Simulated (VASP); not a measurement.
# Fe (Fm-3m) in VASP: notebook, part 2 of 2

VASP 6.6.1. The steps go on from the part before.

### Step 3. Relaxation of cell and atoms, PBE, collinear spin, ferromagnetic start

This run uses another cell than the first one, of 11.96 Å³/atom.

INCAR

```
ALGO = Normal
EDIFF = 1E-6
EDIFFG = -0.01
ENCUT = 600
GGA = PE
IBRION = 2
ISIF = 3
ISMEAR = 0
ISPIN = 2
LASPH = True
LCHARG = False
LMAXMIX = 4
LORBIT = 11
LREAL = False
LWAVE = False
MAGMOM = 3
NELM = 150
NSW = 80
PREC = Accurate
SIGMA = 0.1
```

KPOINTS

```
k-points
0
Gamma
  20 20 20
```

POSCAR

```
Fe
1.0
    0.0000000000      1.8149014050      1.8149014050
    1.8149014050      0.0000000000      1.8149014050
    1.8149014050      1.8149014050      0.0000000000
Fe
1
Direct
    0.0000000000      0.0000000000      0.0000000000
```

Potentials or basis: VASP PAW PBE potentials, release 64 (Fe).

The run is started by

```bash
cat potpaw_PBE.64/Fe/POTCAR > POTCAR
mpirun -np 1 vasp_std > vasp.out
```

OUTCAR:

```text
EDIFF = 1E-6
   EDIFFG = -0.01
   ENCUT = 600
   GGA = PE
   IBRION = 2
   ISIF = 3
   ISMEAR = 0
   ISPIN = 2
   LASPH = True
   LORBIT = 11
   LREAL = False
   NELM = 150
   NSW = 80
   PREC = Accurate

 ion  position               nearest neighbor table
   1  0.000  0.000  0.000-

  LATTYP: Found a face centered cubic cell.
 ALAT       =     3.6298028100

  Lattice vectors:

 A1 = (   0.0000000000,   1.8149014050,   1.8149014050)
 A2 = (   1.8149014050,   0.0000000000,   1.8149014050)
 A3 = (   1.8149014050,   1.8149014050,   0.0000000000)

Analysis of symmetry for initial positions (statically):
=====================================================================
 Subroutine PRICEL returns:
 Original cell was already a primitive cell.

 Routine SETGRP: Setting up the symmetry group for a
 face centered cubic supercell.

 Subroutine GETGRP returns: Found 48 space group operations
 (whereof 48 operations were pure point group operations)
 out of a pool of 48 trial point group operations.

The static configuration has the point symmetry O_h .

Analysis of symmetry for dynamics (positions and initial velocities):
=====================================================================
 Subroutine PRICEL returns:
 Original cell was already a primitive cell.

 Routine SETGRP: Setting up the symmetry group for a
 face centered cubic supercell.

 Subroutine GETGRP returns: Found 48 space group operations
 (whereof 48 operations were pure point group operations)
 out of a pool of 48 trial point group operations.

The dynamic configuration has the point symmetry O_h .
[... 232 lines left out ...]

 Free energy of the ion-electron system (eV)
  ---------------------------------------------------
  ext. energy  EPLUGINS =         0.00000000
  ---------------------------------------------------
  free energy    TOTEN  =        -8.08755436 eV

  energy without entropy =       -8.08224736  energy(sigma->0) =       -8.08490086

 E-fermi :   5.4797     XC(G=0): -12.7769

 val. band max:        5.4780410844   @ k =   0.4000   0.0500   0.0000
 cond. band min:       5.4807271696   @ k =   0.5000   0.0500   0.0000
 fundamental gap:      0.0026860852
 Fermi energy:         5.4797331113

 spin component 1

 k-point     1 :       0.0000    0.0000    0.0000
  band No.  band energies     occupation
      1      -2.8886      1.00000
      2       3.0319      1.00000
      3       3.0319      1.00000
      4       3.0319      1.00000
      5       4.0025      1.00000
      6       4.0025      1.00000
      7      27.2461      0.00000
      8      31.2670      0.00000
      9      31.2670      0.00000
     10      31.2670      0.00000
[... 287 lines left out ...]
 k-point    24 :      -0.3500    0.0500    0.0000
  band No.  band energies     occupation
      1       0.4423      1.00000
      2       2.9613      1.00000
      3       3.0113      1.00000
      4       3.4404      1.00000
      5       4.5550      1.00000
      6       4.9511      1.00000
      7      14.5863      0.00000
      8      25.6840      0.00000
      9      28.0833      0.00000
     10      30.1262      0.00000

 [... further k-points ...]

 spin component 2

 k-point     1 :       0.0000    0.0000    0.0000
  band No.  band energies     occupation
      1      -2.6452      1.00000
      2       5.4059      0.85173
      3       5.4060      0.85153
      4       5.4060      0.85152
      5       7.0034      0.00000
      6       7.0035      0.00000
      7      26.8690      0.00000
      8      31.6613      0.00000
      9      31.6613      0.00000
     10      31.6613      0.00000
[... 327 lines left out ...]
  FREE ENERGIE OF THE ION-ELECTRON SYSTEM (eV)
  ---------------------------------------------------
  free  energy   TOTEN  =        -8.0875543618 eV

  energy  without entropy=       -8.0822473606  energy(sigma->0) =       -8.08490086

 reached required accuracy - stopping structural energy minimisation

 total charge

# of ion       s       p       d       tot
------------------------------------------
    1        0.473   0.499   6.183   7.155

 magnetization (x)

# of ion       s       p       d       tot
------------------------------------------
    1       -0.016  -0.050   2.666   2.599
```

OSZICAR:

```text
N       E                     dE             d eps       ncg     rms          rms(c)
DAV:   1     0.209484082231E+02    0.20948E+02   -0.44598E+03 10556   0.108E+03
DAV:   2    -0.839515315397E+01   -0.29344E+02   -0.27479E+02 10350   0.140E+02
[... 25 lines left out ...]
DAV:   1    -0.809073822847E+01   -0.34505E-02   -0.68687E-02 11166   0.427E+00    0.509E-01
DAV:   2    -0.808790475326E+01    0.28335E-02   -0.31730E-02 11240   0.241E+00    0.474E-01
DAV:   3    -0.808761016400E+01    0.29459E-03   -0.18795E-03 11484   0.621E-01    0.182E-01
DAV:   4    -0.808758018980E+01    0.29974E-04   -0.17955E-05 11418   0.654E-02    0.411E-02
DAV:   5    -0.808755425193E+01    0.25938E-04   -0.37230E-05 11246   0.480E-02    0.819E-03
DAV:   6    -0.808755436178E+01   -0.10984E-06   -0.57833E-07  6652   0.873E-03
   3 F= -.80875544E+01 E0= -.80849009E+01  d E =-.313985E-03  mag=     2.6010
```

Run time: 96 s. Hardware: 1 thread of AMD EPYC 9R45 (Zen 5), shared host; peak memory 0.18 GiB.

Results:

- Free energy: -8.0876 eV
- Relaxed volume: 12.04 Å³/atom
- Relaxed cell: a = 2.573 Å, b = 2.573 Å, c = 2.573 Å, α = 60.00°, β = 60.00°, γ = 60.00°
- Space group after relaxing (to 0.1 Å): Fm-3m (No. 225)
- Energy gained by relaxing: 0.3 meV/atom
- Ionic steps: 3
- Pressure after relaxing: 0.0 GPa
- Net moment: 2.60 μB per cell
- Site moments: Fe +2.60 μB
- Valence electrons inside the program's atomic spheres: Fe 7.16

Step by step:
| step | energy change (eV) | largest force (eV/Å) | pressure (GPa) | volume (Å³) |
| --- | --- | --- | --- | --- |
| 1 | 0.0000 | 0.0000 | 1.22 | 11.96 |
| 2 | 0.0000 | 0.0000 | -1.10 | 12.11 |
| 3 | -0.0003 | 0.0000 | 0.00 | 12.04 |

Final structure:
```
Fe
1.0
     0.00000    1.81905    1.81905
     1.81905    0.00000    1.81905
     1.81905    1.81905    0.00000
Fe
1
Direct
  0.00000 0.00000 0.00000
```
